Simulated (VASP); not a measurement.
Runs of VASP 6.6.1 on P. The structure is that of space group Im-3m (No. 229), or close to it. The cells are those of the table. This isn't the form of P at room conditions, which is orthorhombic.

| task | cell | gap on the mesh (eV) | pressure (GPa) |
| --- | --- | --- | --- |
| single point | a = 2.569 Å, angles 109.5°, 1 atom | none | 0.0 |
| relaxation of cell and atoms | relaxed to 48 GPa from a = 2.369 Å, angles 109.5°, 1 atom | none | 48.0 |
| single point | a = 2.010 Å, angles 109.5°, 1 atom | none | (a) |
| relaxation of cell and atoms | relaxed to 300 GPa from a = 2.066 Å, angles 109.5°, 1 atom | none | 300.0 |
| single point | a = 2.142 Å, angles 109.5°, 1 atom | none | 199.2 |

Alike in all rows: level PBEsol+D3(BJ); potentials or basis VASP PAW PBE potentials, release 64 (P); no spin polarisation; k mesh 24 × 24 × 24; cutoff (eV) 500; smearing gaussian 0.1 eV.

Question: Fill in the values left out.

Answer: (a) 397.4.

Caveats: the PAW data sets were made with another functional, which shifts forces and pressure a little; an odd number of electrons without spin polarisation forces a metal; a magnetic or distorted state may lie lower; the cell is relaxed towards a set pressure, so the run minimises the enthalpy, not the energy (at least some runs); the cell stands under pressure (at least some runs).

A gap of «none» marks levels without a gap at the run's occupations.

Wall times: PBEsol+D3(BJ) single point (3 runs), 5.4 to 17 s each; PBEsol+D3(BJ) cell relaxation (2 runs), 18 to 47 s each. They ran on one MPI rank of various Intel Xeon processors. Launch command: `mpirun -np 1 vasp_std > vasp.out`. Each time covers all that its run computed. The hosts were shared, so the times are rough.
